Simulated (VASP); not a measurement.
A run of VASP 6.6.1:

The input INCAR:

```
  PREC = Accurate
  ENCUT = 520
  EDIFF = 1E-7
  ISMEAR = 0
  SIGMA = 0.15
  LREAL = False
  LASPH = True
  NELM = 150
  ALGO = Normal
  ISIF = 2
  LWAVE = False
  LCHARG = False
  ISPIN = 2
  MAGMOM = 1 0
  LORBIT = 11
  NUPDOWN = 1.0
  LMAXMIX = 4
  GGA = CA
  NBANDS = 20
```

KPOINTS

```
Automatic mesh
0
Gamma
  16 16 16
```

The input POSCAR:

```
ZrS
1.0
    0.0000000000      2.5671447275      2.5671447275
    2.5671447275      0.0000000000      2.5671447275
    2.5671447275      2.5671447275      0.0000000000
Zr S
1 1
Direct
    0.0000000000      0.0000000000      0.0000000000
    0.5000000000      0.5000000000      0.5000000000
```

Potentials or basis: VASP PAW LDA potentials, release 64 (Zr_sv, S).

The run is started by

```bash
$ cat potpaw_LDA.64/Zr_sv/POTCAR potpaw_LDA.64/S/POTCAR > POTCAR
$ mpirun -np 1 vasp_std > vasp.out
```

Hardware: 1 thread of AMD EPYC 9R45 96-Core Processor (Zen 5), with other jobs on the host.

**Question.** Estimate the wall time of this run.

**Answer.** Run time: 83 s on 1 thread of AMD EPYC 9R45 96-Core Processor (Zen 5), with other jobs on the host, peak memory 0.23 GiB. Counts: scf iterations 15, k points 145.
